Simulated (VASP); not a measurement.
## TiC: single point with r2SCAN

Crystal: TiC.

```
CELL_PARAMETERS angstrom
0.00000 2.16400 2.16400
2.16400 0.00000 2.16400
2.16400 2.16400 0.00000
ATOMIC_POSITIONS crystal
Ti 0.98267 0.98267 0.01733
C 0.50000 0.50000 0.50000
```

This cell differs from its parent crystal: all Ti atoms moved +0.075 Å, as atom 1 towards its neighbour atom 2 (C) at 2.164 Å.

```json
{
  "Program": "VASP 6.6.1",
  "Task": "single point",
  "Functional": "r2SCAN",
  "Potentials or basis": "VASP PAW PBE potentials, release 64 (Ti_sv, C)",
  "Cutoff": "520 eV",
  "k mesh": "18 × 18 × 18",
  "Occupations": "gaussian, width 0.15 eV",
  "Spin": "no spin polarisation",
  "Dipole correction": "no",
  "Further INCAR settings": "ALGO = Normal; EDIFF = 1e-06; NBANDS = 15"
}
```

```json
{
 "Pressure": "1.6 GPa",
 "Largest force": "0.688 eV/Å",
 "Band gap on the k mesh": "zero (bands 8 and 9 overlap by 1.36 eV)"
}
```

Forces on the atoms (eV/Å):
```
Ti   0.000  0.000  0.688
C    0.000  0.000 -0.688
```

Stress tensor (GPa, compression positive):
```
1.05 0.00 0.00
0.00 1.05 0.00
0.00 0.00 2.64
```

Levels at points of the mesh, in eV from the Fermi level:
```csv
k point,band 4,band 5,band 6,band 7,band 8,band 9,band 10,band 11,band 12,band 13
"(0.00, 0.00, 0.00)",-33.98,-13.25,0.60,0.60,0.83,0.99,1.69,1.88,1.88,2.38
"(0.50, 0.00, 0.00)",-34.03,-9.74,-6.13,-3.17,-3.16,3.11,3.12,4.36,8.08,8.47
"(0.50, 0.50, 0.00)",-34.15,-10.97,-3.70,-1.56,-0.18,-0.18,2.71,3.75,3.75,5.89
"(0.00, 0.50, 0.50)",-34.15,-10.97,-3.72,-1.75,-0.22,0.03,2.78,3.75,3.75,5.94
```

It took 16 min on 1 thread of Oxide Virtual Turin-like Processor, with other jobs on the host, peak memory 0.23 GiB.

Caveat: the cell differs from its parent crystal (all Ti atoms moved +0.075 Å, as atom 1 towards its neighbour atom 2 (C) at 2.164 Å); the PAW data sets were made with another functional, which shifts forces and pressure a little.
